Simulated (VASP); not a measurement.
A run of VASP 6.6.1 is set up as follows.

The input POSCAR:

```
Li2Se
1.0
    0.0000000000      2.9935210614      2.9935210614
    2.9935210614      0.0000000000      2.9935210614
    2.9935210614      2.9935210614      0.0000000000
Se Li
1 2
Direct
    0.0000000000      0.0000000000      0.0000000000
    0.2500000000      0.2500000000      0.2500000000
    0.7500000000      0.7500000000      0.7500000000
```

The input INCAR.step1:

```
SYSTEM = Li2Se
PREC = Accurate
ENCUT = 650
EDIFF = 1E-5
ISMEAR = 0
SIGMA = 0.01
LREAL = .False.
LASPH = .True.
NELM = 120
ALGO = Normal
ISIF = 2
LWAVE = .True.
LCHARG = .False.
GGA = PE
NBANDS = 13
GGA_COMPAT = .False.
```

File INCAR.step2:

```
SYSTEM = Li2Se
PREC = Accurate
ENCUT = 650
EDIFF = 1E-6
ISMEAR = 0
SIGMA = 0.01
LREAL = .False.
LASPH = .True.
NELM = 120
ALGO = Normal
ISIF = 2
LWAVE = .False.
LCHARG = .False.
GGA = PE
LHFCALC = .True.
AEXX = 0.1
HFSCREEN = 0.5
PRECFOCK = Normal
ISTART = 1
NBANDS = 13
GGA_COMPAT = .False.
```

Contents of KPOINTS:

```
Automatic mesh
0
Gamma
  4 4 4
  0 0 0
```

Potentials or basis: VASP PAW PBE potentials, release 64 (Se, Li_sv).

Run with:

```sh
$ cat potpaw_PBE.64/Se/POTCAR potpaw_PBE.64/Li_sv/POTCAR > POTCAR
$ cp INCAR.step1 INCAR
$ mpirun -np 1 vasp_std > vasp.out
$ cp INCAR.step2 INCAR
$ mpirun -np 1 vasp_std > vasp.out
```

Problem. Predict the pressure.

Solution. 0.1 GPa.

Problem. Estimate the band gap on the k mesh.

Solution. 3.13 eV (least direct gap 3.62 eV).

Caveat: the k points lie up to 0.45 Å⁻¹ apart; the structure was generated, so it needn't be the stable form of Li2Se; the PAW data sets were made with another functional, which shifts forces and pressure a little. A k mesh can miss the band edges.

The VASP run behind this (3 atoms in its input) took 8.1 min of wall time on one MPI rank of Intel Xeon 8259CL. The host was shared, so the time is rough.
